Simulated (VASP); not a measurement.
BaCaF4:

```
CELL_PARAMETERS angstrom
4.07066 0.00000 0.00000
0.00000 4.07066 0.00000
0.00000 0.00000 5.96470
ATOMIC_POSITIONS crystal
Ba 0.00000 0.00000 0.00000
F 0.00000 0.50000 0.72272
F 0.00000 0.50000 0.27728
F 0.50000 0.00000 0.27728
F 0.50000 0.00000 0.72272
Ca 0.50000 0.50000 0.50000
```

Base run:

```yaml
Program: VASP 6.6.1
Functional: PBE0
Potentials_or_basis: VASP PAW PBE potentials, release 64 (Ba_sv, F, Ca_sv)
Cutoff: 520 eV
k_mesh: 4 × 4 × 4
Occupations: gaussian, width 0.01 eV
Spin: no spin polarisation
```

Its results: band gap on the k mesh 8.92 eV (least direct gap 9.19 eV); pressure 1.5 GPa; largest force 0.015 eV/Å.

Q: The run is repeated on the same cell with these changes: functional from PBE0 to HSE06. What comes out?

A: Band gap on the k mesh 8.14 eV (least direct gap 8.41 eV); pressure 1.6 GPa; largest force 0.018 eV/Å.

Caveats: the PAW data sets were made with another functional, which shifts forces and pressure a little; spin-orbit coupling is left out, which moves the levels of the heavy elements.

A k mesh can miss the band edges.

Wall time of the runs with 6 atoms in the input: HSE06 single point, 26 min; PBE0 single point, 27 min. They ran on 4 MPI ranks of Intel Xeon Platinum 8488C (Sapphire Rapids). Launch command: `mpirun -np 4 vasp_std > vasp.out`. This isn't a like-for-like benchmark. The hosts were shared, so the times are rough.
